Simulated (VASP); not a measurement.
# MgAl16N16 (a cell with a defect) in VASP: single point with PBE

Aim: the single point of MgAl16N16 (a cell with a defect) with PBE.

Everything below comes from runs of VASP 6.6.1. Logs are shortened: lines on timing, memory, paths and dates and some standing lists are left out, and cuts for length are marked.

**1. The cell of the first run**

The cell holds a defect, 33 atoms: a = 6.260 Å, b = 6.260 Å, c = 10.035 Å, α = 90.00°, β = 90.00°, γ = 120.00°.

**2. Single point, PBE, collinear spin**

The input, INCAR:

```
PREC = Accurate
ENCUT = 520
EDIFF = 1E-6
ISMEAR = -1
SIGMA = 0.01
LREAL = Auto
LASPH = T
NELM = 200
ALGO = Normal
ISIF = 2
LWAVE = F
LCHARG = F
ISPIN = 2
MAGMOM = 0.01 0 0 0 0 0 0 0 0.02 0.01 0 0 0.02 0.01 0 0 0 0.02 0.02 0.01 0.01 0.02 0 0.01 0.04 0.09 0 0 0.04 0 0 0.02 0
LORBIT = 11
NUPDOWN = 1.0
GGA = PE
NBANDS = 91
NELECT = 129.0
GGA_COMPAT = F
```

The input, KPOINTS:

```
regular mesh
0
Gamma
  1 1 1
```

The input, POSCAR:

```
MgAl16N16
1.0
    6.2595139365      0.0000000578      0.0000000000
   -3.1297570183      5.4208980555      0.0000000000
    0.0000000000      0.0000000000     10.0348064907
Al N Mg
16 16 1
Direct
    0.3577168982      0.1801631347      0.2308697766
    0.1769399903      0.3476087062      0.5107168532
    0.3321016042      0.1653300536      0.7493839882
    0.1641928181      0.3309844173      0.9992155459
    0.3299669328      0.6658998948      0.2537270365
    0.1753172008      0.8277121753      0.5098905836
    0.3341380828      0.6668538783      0.7602566492
    0.1632832432      0.8334785239      0.9991793334
    0.8286589235      0.2120431135      0.2433092555
    0.6745863151      0.3360994366      0.4976479609
    0.8349300175      0.1652974989      0.7506593780
    0.6622732931      0.3321549005      0.9764792782
    0.8262423530      0.6185800707      0.2427899972
    0.6524833287      0.8253394720      0.5147593361
    0.8345713442      0.6686424720      0.7505792895
    0.6702617190      0.8361334398      1.0059840364
    0.3318898923      0.1670394805      0.4342664507
    0.1649497518      0.3237239153      0.1924907556
    0.3236540983      0.1633429273      0.9356454711
    0.1711819281      0.3360008470      0.6946960168
    0.3346526473      0.6683582282      0.4437662501
    0.1652272531      0.8404222303      0.1912517180
    0.3329133532      0.6686178301      0.9483201255
    0.1702362093      0.8306493855      0.6939624032
    0.8370537073      0.1594221558      0.4463096598
    0.6522815825      0.3257585910      0.1580578246
    0.8331146614      0.1661750979      0.9386290836
    0.6685003103      0.3320234227      0.6890617963
    0.8359628408      0.6773169916      0.4444144491
    0.6808699961      0.8399882666      0.1997007737
    0.8324655353      0.6717456017      0.9379649994
    0.6635665456      0.8296951383      0.6977493039
   -0.0111556654     -0.0043961457      0.3422759946
```

Potentials or basis: VASP PAW PBE potentials, release 64 (Al, N, Mg).

Launch:

```
cat potpaw_PBE.64/Al/POTCAR potpaw_PBE.64/N/POTCAR potpaw_PBE.64/Mg/POTCAR > POTCAR
mpirun -np 1 vasp_gam > vasp.out
```

OUTCAR:

```text
PREC = Accurate
   ENCUT = 520
   EDIFF = 1E-6
   ISMEAR = -1
   LREAL = Auto
   LASPH = T
   NELM = 200
   ISIF = 2
   ISPIN = 2
   LORBIT = 11
   NUPDOWN = 1.0
   GGA = PE
   NELECT = 129.0

 ion  position               nearest neighbor table
   1  0.358  0.180  0.231-  26 1.76  18 1.87  22 1.89  17 2.05  33 2.29  13 2.85   9 2.86   4 2.98
                             8 2.99  12 3.04   5 3.14   5 3.14  10 3.18
   2  0.177  0.348  0.511-  20 1.85  21 1.86  25 1.96  17 1.98  33 2.55  14 2.98   6 3.01   3 3.01
                            11 3.04   7 3.04   5 3.10  10 3.11  10 3.15   6 3.25  14 3.28   9 3.29
   3  0.332  0.165  0.749-  19 1.87  20 1.88  24 1.90  28 1.92  12 2.90   2 3.01   6 3.02   8 3.09
                             4 3.09  15 3.11  11 3.11   7 3.13   7 3.13  10 3.13  11 3.15  15 3.15
   4  0.164  0.331  0.999-  19 1.88  27 1.89  23 1.90  18 1.94   1 2.98   7 3.01   9 3.07  11 3.07
                             3 3.09  16 3.10   8 3.11  12 3.12   5 3.13   8 3.15  12 3.15  16 3.17
   5  0.330  0.666  0.254-  21 1.91  22 1.94  18 1.95  30 1.98   9 3.00  13 3.02   6 3.09  16 3.10
                             2 3.10   8 3.13   4 3.13   1 3.14   1 3.14  14 3.15  13 3.27   9 3.28
   6  0.175  0.828  0.510-  24 1.85  21 1.85  29 1.96  17 1.99  33 2.55  14 2.99   2 3.01   3 3.02
                            15 3.04   7 3.05   5 3.09  10 3.11  10 3.16   2 3.25  14 3.27  13 3.29
   7  0.334  0.667  0.760-  23 1.89  32 1.89  24 1.90  20 1.91  14 3.01   4 3.01   8 3.02   2 3.04
                             6 3.05  16 3.07  15 3.13   3 3.13  11 3.13  11 3.13  15 3.13   3 3.13
   8  0.163  0.833  0.999-  23 1.88  31 1.90  19 1.90  22 1.93   1 2.99   7 3.02  13 3.07  15 3.07
                             3 3.09  16 3.10   4 3.11  12 3.13   5 3.13  12 3.15   4 3.15  16 3.17
   9  0.829  0.212  0.243-  26 1.80  18 1.93  25 2.07  30 2.08  33 2.28  13 2.55   1 2.86  10 2.97
                             5 3.00   4 3.07  12 3.10  16 3.14   5 3.28   2 3.29
  10  0.675  0.336  0.498-  25 1.91  28 1.92  29 1.93  17 1.96   9 2.97  13 2.98   6 3.11  11 3.11
                             2 3.11  15 3.11  14 3.13   3 3.13  14 3.14   2 3.15   6 3.16   1 3.18
  11  0.835  0.165  0.751-  27 1.89  32 1.90  20 1.91  28 1.91  12 2.92  14 3.00   2 3.04   4 3.07
                            15 3.11  10 3.11   3 3.11  16 3.12   7 3.13   7 3.13   3 3.15  15 3.15
  12  0.662  0.332  0.976-  26 1.82  27 1.87  19 1.88  31 1.88   3 2.90  15 2.91  11 2.92   1 3.04
                            13 3.09   9 3.10   4 3.12   8 3.13  16 3.14  16 3.14   8 3.15   4 3.15
  13  0.826  0.619  0.243-  26 1.81  22 1.94  30 2.05  29 2.05  33 2.28   9 2.55   1 2.85  10 2.98
                             5 3.02   8 3.07  12 3.09  16 3.13   5 3.27   6 3.29
  14  0.652  0.825  0.515-  32 1.84  21 1.86  29 1.93  25 1.94  33 2.51   2 2.98   6 2.99  15 3.00
                            11 3.00   7 3.01  10 3.13  10 3.14   5 3.15   6 3.27   2 3.28
  15  0.835  0.669  0.751-  32 1.88  31 1.88  24 1.91  28 1.93  12 2.91  14 3.00   6 3.04   8 3.07
                            11 3.11   3 3.11  10 3.11   7 3.13  16 3.13   7 3.13   3 3.15  11 3.15
  16  0.670  0.836  0.006-  31 1.90  27 1.91  23 1.92  30 1.94   7 3.07   8 3.10   4 3.10   5 3.10
                            11 3.12  13 3.13  15 3.13   9 3.14  12 3.14  12 3.14   4 3.17   8 3.17
  17  0.332  0.167  0.434-  10 1.96   2 1.98   6 1.99   1 2.05  33 2.08
  18  0.165  0.324  0.192-   1 1.87   9 1.93   4 1.94   5 1.95  33 2.33
  19  0.324  0.163  0.936-   3 1.87  12 1.88   4 1.88   8 1.90
  20  0.171  0.336  0.695-   2 1.85   3 1.88  11 1.91   7 1.91
  21  0.335  0.668  0.444-   6 1.85   2 1.86  14 1.86   5 1.91
  22  0.165  0.840  0.191-   1 1.89   8 1.93  13 1.94   5 1.94  33 2.35
  23  0.333  0.669  0.948-   8 1.88   7 1.89   4 1.90  16 1.92
  24  0.170  0.831  0.694-   6 1.85   7 1.90   3 1.90  15 1.91
  25  0.837  0.159  0.446-  10 1.91  14 1.94   2 1.96  33 2.00   9 2.07
  26  0.652  0.326  0.158-   1 1.76   9 1.80  13 1.81  12 1.82
  27  0.833  0.166  0.939-  12 1.87  11 1.89   4 1.89  16 1.91
  28  0.669  0.332  0.689-  11 1.91  10 1.92   3 1.92  15 1.93
  29  0.836  0.677  0.444-  10 1.93  14 1.93   6 1.96  33 2.01  13 2.05
  30  0.681  0.840  0.200-  16 1.94   5 1.98  13 2.05   9 2.08  33 2.20
  31  0.832  0.672  0.938-  15 1.88  12 1.88   8 1.90  16 1.90
  32  0.664  0.830  0.698-  14 1.84  15 1.88   7 1.89  11 1.90
  33  0.989  0.996  0.342-  25 2.00  29 2.01  17 2.08  30 2.20   9 2.28  13 2.28   1 2.29  18 2.33
                            22 2.35  14 2.51   2 2.55   6 2.55

  LATTYP: Found a hexagonal cell.
 ALAT       =     6.2595139365
 C/A-ratio  =     1.6031287082

  Lattice vectors:

 A1 = (   6.2595139365,   0.0000000578,   0.0000000000)
 A2 = (  -3.1297570183,   5.4208980555,   0.0000000000)
 A3 = (   0.0000000000,   0.0000000000,  10.0348064907)

Analysis of symmetry for initial positions (statically):
=====================================================================
 Subroutine PRICEL returns:
 Original cell was already a primitive cell.

 Routine SETGRP: Setting up the symmetry group for a
 hexagonal supercell.

 Subroutine GETGRP returns: Found  1 space group operations
 (whereof  1 operations were pure point group operations)
[... 168 lines left out ...]
   EDIFF  = 0.1E-05   stopping-criterion for ELM
   LREAL  =      T    real-space projection
   EDIFFG = 0.1E-04   stopping-criterion for IOM
   NSW    =      0    number of steps for IOM
   IBRION =     -1    ionic relax: 0-MD 1-quasi-New 2-CG
   NFREE  =      0    steps in history (QN), initial steepest desc. (CG)
   ISIF   =      2    stress and relaxation
   ISYM   =      2    0-nonsym 1-usesym 2-fastsym
   POTIM  = 0.5000    time-step for ionic-motion
   TEBEG  =    0.0;   TEEND  =   0.0 temperature during run
   PSTRESS=    0.0 pullay stress
   NELECT =     129.0000    total number of electrons
   NUPDOWN=       1.0000    fix difference up-down
   EMIN   =  10.00;   EMAX   =-10.00  energy-range for DOS
   EFERMI =   0.00;   METHOD = LEGACY
   ISMEAR =    -1;   SIGMA  =   0.01  broadening in eV -4-tet -1-fermi 0-gaus
   EFERMI_NEDOS =   21; number of points for ismear=-14 and -15
   IALGO  =     38    algorithm
   IMIX   =      4    mixing-type and parameters
     AMIX     =   0.40;   BMIX     =  1.00
     AMIX_MAG =   1.60;   BMIX_MAG =  1.00
  volume/ion in A,a.u.               =      10.32        69.63
  Fermi-wavevector in a.u.,A,eV,Ry     =   1.184580  2.238532 19.092105  1.403230
  Thomas-Fermi vector in A             =   2.320791
   LORBIT       =     11    0 simple, 1 ext, 2 COOP (PROOUT), +10 PAW based schemes
   GGA     = PE    functional components
   LHFCALC =     F    Hartree Fock is set to
   AEXX    =    0.0000 exact exchange contribution
   IVDW    =     0    specifies the selected vdW correction
   LEPSILON=     F    determine dielectric tensor
   LRPA    =     F    only Hartree local field effects (RPA)
 spin polarized calculation
  energy-cutoff  :      520.00
  volume of cell :      340.50
 maximum number of plane-waves:      4582
 NGX is ok and might be reduce to    48

 number of electron     129.0000000 magnetization       0.9999734

 Free energy of the ion-electron system (eV)
  ---------------------------------------------------
  ext. energy  EPLUGINS =         0.00000000
  ---------------------------------------------------
  free energy    TOTEN  =      -232.05143389 eV

  energy without entropy =     -232.05143389  energy(sigma->0) =     -232.05143389

 E-fermi :   6.7800     XC(G=0): -10.9017

 val. band max:        9.1871312917   @ k =   0.0000   0.0000   0.0000
 cond. band min:      10.0013226376   @ k =   0.0000   0.0000   0.0000
 fundamental gap:      0.8141913459
 Fermi energy:         9.4608280483

 spin component 1

 k-point     1 :       0.0000    0.0000    0.0000
  band No.  band energies     occupation
      1      -8.8821      1.00000
      2      -8.0928      1.00000
      3      -7.8456      1.00000
      4      -7.1901      1.00000
      5      -6.8851      1.00000
      6      -6.7898      1.00000
[... 68 lines left out ...]
     75      12.1360      0.00000
     76      12.2377      0.00000
 Fermi energy:         6.7800145542

 spin component 2

 k-point     1 :       0.0000    0.0000    0.0000
  band No.  band energies     occupation
      1      -8.8207      1.00000
      2      -8.0262      1.00000
      3      -7.8199      1.00000
      4      -7.1117      1.00000
      5      -6.8443      1.00000
      6      -6.7550      1.00000
[... 68 lines left out ...]
     75      12.2054      0.00000
     76      12.2933      0.00000
 [bands above 76 left out]

------------------------ aborting loop because EDIFF is reached ----------------------------------------

  FORCE on cell =-STRESS in cart. coord.  units (eV):
  Direction    XX          YY          ZZ          XY          YZ          ZX
  --------------------------------------------------------------------------------------
  -------------------------------------------------------------------------------------
  Total       15.6969640     15.1969275     -7.9632143     -1.9717095      0.1910359      0.5640117
  in kB       73.8593346     71.5064994    -37.4695200     -9.2775362      0.8988863      2.6538590
  external PRESSURE =      35.9654380 kB  Pullay stress =       0.0000000 kB

 VOLUME and BASIS-vectors are now :
 -----------------------------------------------------------------------------
  energy-cutoff  :      520.00
  volume of cell :      340.50
      direct lattice vectors                 reciprocal lattice vectors
     6.259513937  0.000000058  0.000000000     0.159756813  0.092235641  0.000000000
    -3.129757018  5.420898056  0.000000000    -0.000000002  0.184471278  0.000000000
     0.000000000  0.000000000 10.034806491     0.000000000  0.000000000  0.099653142

 POSITION                                       TOTAL-FORCE (eV/Angst)
 -----------------------------------------------------------------------------------
      1.67527      0.97665      2.31673        -0.067976     -0.283454     -0.336363
      0.01963      1.88435      5.12494        -0.091718     -0.101762     -0.366119
      1.56135      0.89624      7.51992         0.054179     -0.088293     -0.447440
     -0.00813      1.79423     10.02693        -0.070164      0.028970     -0.481233
     -0.01867      3.60978      2.54610         0.260998      0.104377     -0.428959
     -1.49314      4.48694      5.11665        -0.199777      0.117190     -0.321666
[... 25 lines left out ...]
      1.55686      4.49769      7.00178        -0.190760      0.098830      0.567144
      3.07369      5.39707      3.43467         0.080186     -0.028493      0.236717
 -----------------------------------------------------------------------------------
    total drift:                                0.001337     -0.003378      0.007874

  FREE ENERGIE OF THE ION-ELECTRON SYSTEM (eV)
  ---------------------------------------------------
  free  energy   TOTEN  =      -232.0514338937 eV

  energy  without entropy=     -232.0514338937  energy(sigma->0) =     -232.05143389

 total charge

# of ion       s       p       d       tot
------------------------------------------
    1        0.365   0.476   0.000   0.841
    2        0.349   0.444   0.000   0.792
    3        0.342   0.445   0.000   0.787
    4        0.336   0.433   0.000   0.770
    5        0.324   0.404   0.000   0.728
    6        0.349   0.444   0.000   0.793
[... 25 lines left out ...]
   32        1.201   2.701   0.000   3.903
   33        0.195   0.268   0.126   0.588
--------------------------------------------------
tot         24.916  50.036   0.126  75.077

 magnetization (x)

# of ion       s       p       d       tot
------------------------------------------
    1        0.013   0.005   0.000   0.018
    2        0.001   0.001   0.000   0.002
    3        0.002   0.001   0.000   0.003
    4        0.000  -0.000   0.000  -0.000
    5       -0.000   0.003   0.000   0.003
    6        0.001   0.001   0.000   0.002
[... 25 lines left out ...]
   32        0.007   0.007   0.000   0.014
   33       -0.000   0.001   0.002   0.003
--------------------------------------------------
tot          0.205   0.166   0.002   0.373
```

Run time: 4.3 min. Hardware: 1 thread of Intel Xeon 8481C, shared host; peak memory 0.55 GiB.

What came out:

- Free energy: -232.0514 eV
- Largest force: 1.071 eV/Å
- Net moment: 1.00 μB per cell
- Site moments: Al +0.02, +0.00, -0.00, +0.04, +0.01, +0.03 (each value once); N +0.00, +0.02, +0.01, +0.03, +0.08, -0.00 (each value once); Mg +0.00 μB
- Valence electrons inside the program's atomic spheres: Al 0.84, 0.79, 0.77, 0.73, 0.78, 0.74, 0.81, 0.76 (each value once); N 3.81, 3.86, 3.89, 3.90, 3.85, 3.87, 4.00, 3.88, 3.78 (each value once); Mg 0.59

Forces in eV/Å, atoms in the order of the input:
```
Al  -0.068 -0.283 -0.336
Al  -0.092 -0.102 -0.366
Al   0.054 -0.088 -0.447
Al  -0.070  0.029 -0.481
Al   0.261  0.104 -0.429
Al  -0.200  0.117 -0.322
Al   0.125 -0.055 -0.511
Al  -0.091  0.169 -0.497
Al   0.418 -0.823 -0.544
Al  -0.202  0.001 -0.097
Al   0.130 -0.089 -0.414
Al  -0.156  0.027 -0.465
Al  -0.367  0.722 -0.608
Al   0.015  0.092 -0.371
Al   0.098 -0.027 -0.445
Al  -0.104  0.074 -0.525
N    0.007 -0.119 -0.060
N   -0.349  0.353  0.595
N    0.231 -0.017  0.223
N   -0.165  0.091  0.483
N    0.017 -0.153  0.439
N   -0.024 -0.261  0.779
N    0.144 -0.138  0.792
N   -0.148  0.110  0.526
N    0.149  0.240 -0.030
N    0.046  0.194  0.419
N    0.133 -0.020  0.342
N   -0.148  0.102  0.380
N    0.346 -0.105  0.088
N   -0.103  0.013  0.641
N    0.224 -0.228  0.440
N   -0.191  0.099  0.567
Mg   0.080 -0.028  0.237
```

Caveat: the k points lie up to 1.16 Å⁻¹ apart, too coarse for converged energies, forces and pressures; the cell carries a net charge on a neutralising background, which shifts energy and pressure; the cell is charged against a uniform background, so pressure and absolute levels hang on convention; the total moment is fixed, so each spin has its own Fermi level and the state may be an excited one.
